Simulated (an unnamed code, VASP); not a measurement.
# One calculation of AgCl, two programs

```xyz
4
Lattice="3.9269 0.0000 0.0000 0.0000 4.0030 0.0000 -0.5492 0.0000 5.5724" Properties=species:S:1:pos:R:3 pbc="T T T"
Ag    0.6029    1.0008    1.2152
Ag    2.7749    3.0023    4.3572
Cl    2.6347    3.0023    1.4631
Cl    0.7430    1.0008    4.1093
```

Alike in both runs: task single point; functional PBE; k mesh 6 × 4 × 4; occupations gaussian, width 0.1 eV; no spin polarisation.

```csv
,VASP,unnamed code
version,VASP 6.6.1,unnamed code
potentials or method,"VASP PAW PBE potentials, release 64 (Ag, Cl)","scalar-relativistic, plane waves, PAW"
plane-wave cutoff (eV),520,420
valence electrons in the cell,36,52
```

|  | VASP | unnamed code | unnamed code less VASP |
| --- | --- | --- | --- |
| gap on the k mesh at the Fermi level (eV) | 0.84 | 0.84 | +0.001 |
| least direct gap on the mesh (eV) | 2.23 | 2.23 | +0.001 |
| pressure (GPa) | -0.3 | -0.2 | +0.13 |
| traceless stress, the component that is largest in VASP (GPa) | 0.14 | 0.13 | -0.012 |
| rms of the force components (eV/Å) | 0.031 | 0.032 | +0.0006 |

Atom by atom the forces differ by 0.002 eV/Å (rms over components). With one functional, cell and mesh, what is left measures potentials, basis and numerics. VASP's potentials hold 36 valence electrons a cell and the unnamed code's 52, so a difference there can come from the potentials and not from the codes.

Run times:

- unnamed code: 3 s of wall time on 2 threads of an Arm Neoverse V1, started by `dft run input.yaml --threads 2 --pin off --max-ram 5120MiB --backend cpu --events-out ev --progress --plain --runs-dir out`.

Each time is that of a single run on a host shared with other jobs, which can slow it. A run may also have computed things that aren't shown. The unnamed code was a development build.
